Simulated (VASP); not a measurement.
Write the native input for VASP 6.6.1 that does the following.

```yaml
Task: single point
Functional: PBE
Potentials_or_basis: VASP PAW PBE potentials, release 64 (Al, Cl)
Cutoff: 500 eV
k_mesh: 3 × 3 × 3
Occupations: gaussian, width 0.1 eV
Spin: no spin polarisation
Dipole_correction: no
Further_INCAR_settings: ALGO = Normal; EDIFF = 1e-06; NBANDS = 28
```

The structure of AlCl5 lies in POSCAR:

```
AlCl5
1.0
    3.3716369901      1.9466155229      3.2737764148
   -3.3716369901      1.9466155229      3.2737764148
    0.0000000000     -3.8932310487      3.2737764131
Al Cl
1 5
Direct
    0.5000000000      0.5000000000      0.5000000000
    0.5002242937      0.4997757063      0.0000000000
    0.0000000000      0.5002242937      0.4997757063
    0.4997757063      0.0000000000      0.5002242937
    0.1004020692      0.1004020692      0.1004020692
    0.8995979308      0.8995979308      0.8995979308
```

The cell was generated, and may not be a known phase.

These files were run (other wordings do the same):

INCAR

```
  PREC = Accurate
  ENCUT = 500
  EDIFF = 1E-6
  ISMEAR = 0
  SIGMA = 0.1
  LREAL = F
  LASPH = T
  NELM = 120
  ALGO = Normal
  ISIF = 2
  LWAVE = F
  LCHARG = T
  GGA = PE
  LELF = T
  LVHAR = T
  NBANDS = 28
  GGA_COMPAT = F
```

KPOINTS

```
regular mesh
0
Gamma
  3 3 3
```

Potentials or basis: VASP PAW PBE potentials, release 64 (Al, Cl).

Command:

```console
$ cat potpaw_PBE.64/Al/POTCAR potpaw_PBE.64/Cl/POTCAR > POTCAR
$ mpirun -np 1 vasp_std > vasp.out
```

Results of the run:

```json
{
 "Pressure": "-0.3 GPa",
 "Largest force": "0.227 eV/Å",
 "Band gap on the k mesh": "zero (bands 19 and 20 overlap by 1.06 eV)"
}
```

Caveat: the k points lie up to 0.42 Å⁻¹ apart, too coarse for converged energies and pressures of a metal.

It took 24 s on 1 thread of Intel(R) Xeon(R) Processor (Emerald Rapids), with other jobs on the host, peak memory 0.23 GiB.
